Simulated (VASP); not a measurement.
# Ge3PtS4 (Im-3m) in VASP: single point with PBE+D3(BJ)

Aim: the single point of Ge3PtS4 with PBE+D3(BJ).

Program: VASP 6.6.1. These are calculated values, not measurements. Logs are shortened: lines on timing, memory, paths and dates and some standing lists are left out, and cuts for length are marked.

**1. The cell of the first run**

The structure is cubic, space group Im-3m (No. 229). The conventional cell has a = 6.514 Å, b = 6.514 Å, c = 6.514 Å, α = 90.00°, β = 90.00°, γ = 90.00°. Ge (site symmetry 4/mmm) has 8 S at 2.82 Å and 4 Ge at 3.26 Å and 2 Pt at 3.26 Å within 3.7 Å. Pt (site symmetry m-3m) has 8 S at 2.82 Å and 6 Ge at 3.26 Å within 3.7 Å. S (site symmetry -3m) has 6 Ge at 2.82 Å and 2 Pt at 2.82 Å and 6 S at 3.26 Å within 3.7 Å.

**2. Single point, PBE+D3(BJ)**

INCAR

```
PREC     = Accurate       # precision mode
ENCUT    = 500            # plane-wave cutoff, eV
EDIFF    = 1E-6           # SCF threshold, eV
ISMEAR   = 0              # smearing method
SIGMA    = 0.1            # smearing width, eV
LREAL    = False          # projectors in reciprocal space
LASPH    = True           # aspherical terms in the spheres
NELM     = 120            # most SCF steps
ALGO     = Normal         # electronic algorithm
ISIF     = 2              # what is computed and relaxed
LWAVE    = False          # write WAVECAR
LCHARG   = False          # write CHGCAR
GGA      = PE             # functional
IVDW     = 12             # dispersion correction
NBANDS   = 48             # bands
GGA_COMPAT= False
```

KPOINTS

```
Automatic mesh
0
Gamma
  8 8 8
```

POSCAR

```
Ge3PtS4
1.0
   -3.2569706409      3.2569706409      3.2569706409
    3.2569706409     -3.2569706409      3.2569706409
    3.2569706409      3.2569706409     -3.2569706409
Ge Pt S
3 1 4
Direct
    0.0000000000      0.5000000000      0.5000000000
    0.5000000000      0.0000000000      0.5000000000
    0.5000000000      0.5000000000      0.0000000000
    0.0000000000      0.0000000000      0.0000000000
    0.5000000000      0.0000000000      0.0000000000
    0.0000000000      0.5000000000      0.0000000000
    0.0000000000      0.0000000000      0.5000000000
    0.5000000000      0.5000000000      0.5000000000
```

Potentials or basis: VASP PAW PBE potentials, release 64 (Ge_d, Pt, S).

Run with:

```sh
cat potpaw_PBE.64/Ge_d/POTCAR potpaw_PBE.64/Pt/POTCAR potpaw_PBE.64/S/POTCAR > POTCAR
mpirun -np 1 vasp_std > vasp.out
```

OUTCAR:

```text
PREC = Accurate
   ENCUT = 500
   EDIFF = 1E-6
   ISMEAR = 0
   LREAL = False
   LASPH = True
   NELM = 120
   ISIF = 2
   GGA = PE
   IVDW = 12
 IVDW          = 12

 ion  position               nearest neighbor table
   1  0.000  0.500  0.500-   5 2.82   6 2.82   7 2.82   8 2.82   6 2.82   7 2.82   8 2.82   5 2.82

   2  0.500  0.000  0.500-   5 2.82   6 2.82   7 2.82   8 2.82   5 2.82   8 2.82   7 2.82   6 2.82

   3  0.500  0.500  0.000-   5 2.82   6 2.82   7 2.82   8 2.82   8 2.82   5 2.82   6 2.82   7 2.82

   4  0.000  0.000  0.000-   5 2.82   6 2.82   7 2.82   8 2.82   7 2.82   6 2.82   5 2.82   8 2.82

   5  0.500  0.000  0.000-   1 2.82   2 2.82   3 2.82   4 2.82   2 2.82   3 2.82   4 2.82   1 2.82

   6  0.000  0.500  0.000-   1 2.82   2 2.82   3 2.82   4 2.82   1 2.82   4 2.82   3 2.82   2 2.82

   7  0.000  0.000  0.500-   1 2.82   2 2.82   3 2.82   4 2.82   4 2.82   1 2.82   2 2.82   3 2.82

   8  0.500  0.500  0.500-   1 2.82   2 2.82   3 2.82   4 2.82   3 2.82   2 2.82   1 2.82   4 2.82

  LATTYP: Found a body centered cubic cell.
 ALAT       =     6.5139412818

  Lattice vectors:

 A1 = (  -3.2569706409,   3.2569706409,   3.2569706409)
 A2 = (   3.2569706409,  -3.2569706409,   3.2569706409)
 A3 = (   3.2569706409,   3.2569706409,  -3.2569706409)

Analysis of symmetry for initial positions (statically):
=====================================================================
 Subroutine PRICEL returns:
 Original cell was already a primitive cell.

 Routine SETGRP: Setting up the symmetry group for a
 body centered cubic supercell.

 Subroutine GETGRP returns: Found 48 space group operations
 (whereof 48 operations were pure point group operations)
 out of a pool of 48 trial point group operations.

The static configuration has the point symmetry O_h .

Analysis of symmetry for dynamics (positions and initial velocities):
=====================================================================
 Subroutine PRICEL returns:
 Original cell was already a primitive cell.

 Routine SETGRP: Setting up the symmetry group for a
 body centered cubic supercell.

 Subroutine GETGRP returns: Found 48 space group operations
 (whereof 48 operations were pure point group operations)
 out of a pool of 48 trial point group operations.

The dynamic configuration has the point symmetry O_h .

 Subroutine INISYM returns: Found 48 space group operations
 (whereof 48 operations are pure point group operations),
 and found     1 'primitive' translations

----------------------------------------------------------------------------------------

                                     Primitive cell

  volume of cell :     138.1979

  direct lattice vectors                    reciprocal lattice vectors
    -3.256970641  3.256970641  3.256970641     0.000000000  0.153516889  0.153516889
     3.256970641 -3.256970641  3.256970641     0.153516889  0.000000000  0.153516889
     3.256970641  3.256970641 -3.256970641     0.153516889  0.153516889  0.000000000

  length of vectors
     5.641238629  5.641238629  5.641238629     0.217105666  0.217105666  0.217105666

  position of ions in fractional coordinates (direct lattice)
     0.000000000  0.500000000  0.500000000
     0.500000000  0.000000000  0.500000000
     0.500000000  0.500000000  0.000000000
     0.000000000  0.000000000  0.000000000
     0.500000000  0.000000000  0.000000000
     0.000000000  0.500000000  0.000000000
     0.000000000  0.000000000  0.500000000
     0.500000000  0.500000000  0.500000000

  ion indices of the primitive-cell ions
   primitive index   ion index
                 1           1
                 2           2
                 3           3
                 4           4
                 5           5
                 6           6
                 7           7
                 8           8

----------------------------------------------------------------------------------------

 KPOINTS: Automatic mesh

Automatic generation of k-mesh.
 Grid dimensions read from file:
 generate k-points for:    8    8    8

 Generating k-lattice:

  Cartesian coordinates                     Fractional coordinates (reciprocal lattice)
     0.000000000  0.019189611  0.019189611     0.125000000  0.000000000  0.000000000
     0.019189611  0.000000000  0.019189611     0.000000000  0.125000000  0.000000000
     0.019189611  0.019189611  0.000000000     0.000000000  0.000000000  0.125000000

  Length of vectors
     0.027138208  0.027138208  0.027138208

  Shift w.r.t. Gamma in fractional coordinates (k-lattice)
     0.000000000  0.000000000  0.000000000

 Subroutine IBZKPT returns following result:
 ===========================================

 Found     29 irreducible k-points:

 Following reciprocal coordinates:
            Coordinates               Weight
  0.000000  0.000000  0.000000      1.000000
  0.125000  0.000000  0.000000     12.000000
  0.250000  0.000000  0.000000     12.000000
  0.375000  0.000000  0.000000     12.000000
  0.500000  0.000000  0.000000      6.000000
  0.125000  0.125000  0.000000     24.000000
[... 16 lines left out ...]
 -0.250000  0.250000  0.250000      6.000000
 -0.375000  0.375000  0.250000     24.000000
 [... further k-points ...]
   k-points           NKPTS =     29   k-points in BZ     NKDIM =     29   number of bands    NBANDS=     48
   number of dos      NEDOS =    301   number of ions     NIONS =      8
   total plane-waves  NPLWV =  74088
   dimension x,y,z NGX =    42 NGY =   42 NGZ =   42
   dimension x,y,z NGXF=    84 NGYF=   84 NGZF=   84
   ions per type =               3   1   4
   NGX,Y,Z   is equivalent  to a cutoff of  12.38, 12.38, 12.38 a.u.
   NGXF,Y,Z  is equivalent  to a cutoff of  24.75, 24.75, 24.75 a.u.
 SYSTEM =  unknown system
   PREC   = accura    normal or accurate (medium, high low for compatibility)
   ISTART =      0    job   : 0-new  1-cont  2-samecut
   ICHARG =      2    charge: 1-file 2-atom 10-const
   ISPIN  =      1    spin polarized calculation?
   LNONCOLLINEAR =      F non collinear calculations
   LSORBIT =      F    spin-orbit coupling
   LASPH  =      T    aspherical Exc in radial PAW
   ENCUT  =  500.0 eV  36.75 Ry    6.06 a.u.  10.29 10.29 10.29*2*pi/ulx,y,z
   NELM   =    120;   NELMIN=  2; NELMDL= -5     # of ELM steps
   EDIFF  = 0.1E-05   stopping-criterion for ELM
   LREAL  =      F    real-space projection
   EDIFFG = 0.1E-04   stopping-criterion for IOM
   NSW    =      0    number of steps for IOM
   IBRION =     -1    ionic relax: 0-MD 1-quasi-New 2-CG
   NFREE  =      0    steps in history (QN), initial steepest desc. (CG)
   ISIF   =      2    stress and relaxation
   ISYM   =      2    0-nonsym 1-usesym 2-fastsym
   POTIM  = 0.5000    time-step for ionic-motion
   TEBEG  =    0.0;   TEEND  =   0.0 temperature during run
   PSTRESS=    0.0 pullay stress
   NELECT =      76.0000    total number of electrons
   NUPDOWN=      -1.0000    fix difference up-down
   EMIN   =  10.00;   EMAX   =-10.00  energy-range for DOS
   EFERMI =   0.00;   METHOD = LEGACY
   ISMEAR =     0;   SIGMA  =   0.10  broadening in eV -4-tet -1-fermi 0-gaus
   EFERMI_NEDOS =   21; number of points for ismear=-14 and -15
   IALGO  =     38    algorithm
   IMIX   =      4    mixing-type and parameters
     AMIX     =   0.40;   BMIX     =  1.00
     AMIX_MAG =   1.60;   BMIX_MAG =  1.00
  volume/ion in A,a.u.               =      17.27       116.58
  Fermi-wavevector in a.u.,A,eV,Ry     =   1.341258  2.534609 24.476498  1.798972
  Thomas-Fermi vector in A             =   2.469505
   LORBIT       =      0    0 simple, 1 ext, 2 COOP (PROOUT), +10 PAW based schemes
   GGA     = PE    functional components
   LHFCALC =     F    Hartree Fock is set to
   AEXX    =    0.0000 exact exchange contribution
   IVDW    =    12    specifies the selected vdW correction
   LEPSILON=     F    determine dielectric tensor
   LRPA    =     F    only Hartree local field effects (RPA)
 non-spin polarized calculation
 Gauss-broadening in eV      SIGMA  =   0.10
  energy-cutoff  :      500.00
  volume of cell :      138.20
 maximum number of plane-waves:      3564
 NGX is ok and might be reduce to    42

 number of electron      76.0000047 magnetization

 Free energy of the ion-electron system (eV)
  ---------------------------------------------------
  ext. energy  EPLUGINS =         0.00000000
  ---------------------------------------------------
  free energy    TOTEN  =       -34.12020202 eV

  energy without entropy =      -34.10532651  energy(sigma->0) =      -34.11276427

 E-fermi :   7.2107     XC(G=0): -11.3240

 val. band max:        7.1960781955   @ k =   0.5000   0.5000   0.3750
 cond. band min:       7.2130525318   @ k =  -0.3750   0.5000   0.2500
 fundamental gap:      0.0169743363
 Fermi energy:         7.2107169117

 k-point     1 :       0.0000    0.0000    0.0000
  band No.  band energies     occupation
      1     -17.5780      2.00000
      2     -17.5780      2.00000
      3     -17.5692      2.00000
      4     -17.5692      2.00000
      5     -17.5692      2.00000
      6     -17.5689      2.00000
[... 40 lines left out ...]
     47      12.8177      0.00000
     48      12.8177      0.00000

 k-point     2 :       0.1250    0.0000    0.0000
  band No.  band energies     occupation
      1     -17.5774      2.00000
      2     -17.5762      2.00000
      3     -17.5686      2.00000
      4     -17.5685      2.00000
      5     -17.5684      2.00000
      6     -17.5682      2.00000
[... 40 lines left out ...]
     47      12.7843      0.00000
     48      13.0184      0.00000

 k-point     3 :       0.2500    0.0000    0.0000
  band No.  band energies     occupation
      1     -17.5761      2.00000
      2     -17.5712      2.00000
      3     -17.5670      2.00000
      4     -17.5664      2.00000
      5     -17.5664      2.00000
      6     -17.5653      2.00000
[... 40 lines left out ...]
     47      12.3425      0.00000
     48      12.7641      0.00000

 k-point     4 :       0.3750    0.0000    0.0000
  band No.  band energies     occupation
      1     -17.5750      2.00000
      2     -17.5649      2.00000
      3     -17.5641      2.00000
      4     -17.5636      2.00000
      5     -17.5629      2.00000
      6     -17.5615      2.00000
[... 958 lines left out ...]
     47      11.0520      0.00000
     48      11.0520      0.00000

 k-point    23 :      -0.2500    0.2500    0.2500
  band No.  band energies     occupation
      1     -17.5779      2.00000
      2     -17.5714      2.00000
      3     -17.5670      2.00000
      4     -17.5633      2.00000
      5     -17.5633      2.00000
      6     -17.5583      2.00000
[... 40 lines left out ...]
     47      11.6498      0.00000
     48      11.9296      0.00000

 k-point    24 :      -0.3750    0.3750    0.2500
  band No.  band energies     occupation
      1     -17.5775      2.00000
      2     -17.5705      2.00000
      3     -17.5658      2.00000
      4     -17.5630      2.00000
      5     -17.5626      2.00000
      6     -17.5620      2.00000
[... 40 lines left out ...]
     47      11.4414      0.00000
     48      11.4644      0.00000

 [... further k-points ...]

------------------------ aborting loop because EDIFF is reached ----------------------------------------

 Edisp (eV)   -3.18878

 E8    (eV) :    -1.2920

  FORCE on cell =-STRESS in cart. coord.  units (eV):
  Direction    XX          YY          ZZ          XY          YZ          ZX
  --------------------------------------------------------------------------------------
  -------------------------------------------------------------------------------------
  Total      -3.27457    -3.27457    -3.27457     0.00000     0.00000    -0.00000
  in kB     -37.96327   -37.96327   -37.96327     0.00000     0.00000    -0.00000
  external pressure =      -37.96 kB  Pullay stress =        0.00 kB

 VOLUME and BASIS-vectors are now :
 -----------------------------------------------------------------------------
  energy-cutoff  :      500.00
  volume of cell :      138.20
      direct lattice vectors                 reciprocal lattice vectors
    -3.256970641  3.256970641  3.256970641     0.000000000  0.153516889  0.153516889
     3.256970641 -3.256970641  3.256970641     0.153516889  0.000000000  0.153516889
     3.256970641  3.256970641 -3.256970641     0.153516889  0.153516889  0.000000000

 POSITION                                       TOTAL-FORCE (eV/Angst)
 -----------------------------------------------------------------------------------
      3.25697      0.00000      0.00000         0.000000     -0.000000     -0.000000
      0.00000      3.25697      0.00000        -0.000000      0.000000     -0.000000
      0.00000      0.00000      3.25697         0.000000      0.000000     -0.000000
      0.00000      0.00000      0.00000         0.000000     -0.000000      0.000000
     -1.62849      1.62849      1.62849         0.000000     -0.000000      0.000000
      1.62849     -1.62849      1.62849         0.000000     -0.000000      0.000000
      1.62849      1.62849     -1.62849        -0.000000     -0.000000      0.000000
      1.62849      1.62849      1.62849        -0.000000     -0.000000      0.000000
 -----------------------------------------------------------------------------------
    total drift:                               -0.000000     -0.000000      0.000000

  FREE ENERGIE OF THE ION-ELECTRON SYSTEM (eV)
  ---------------------------------------------------
  free  energy   TOTEN  =       -37.3089821754 eV

  energy  without entropy=      -37.2941066651  energy(sigma->0) =      -37.30154442
```

Wall time 5 min (1 thread of Intel Xeon 8481C, shared host); peak memory 0.35 GiB.

Results:

| Property | Result |
| --- | --- |
| Free energy | -37.3090 eV |
| Pressure | -3.8 GPa |
| Band gap on the k mesh | zero (bands 38 and 39 overlap by 1.07 eV) |
| Dispersion energy per atom | -0.399 eV |

Caveat: three body term missing; the cell stands under tension; spin-orbit coupling is left out, which moves the levels of the heavy elements.
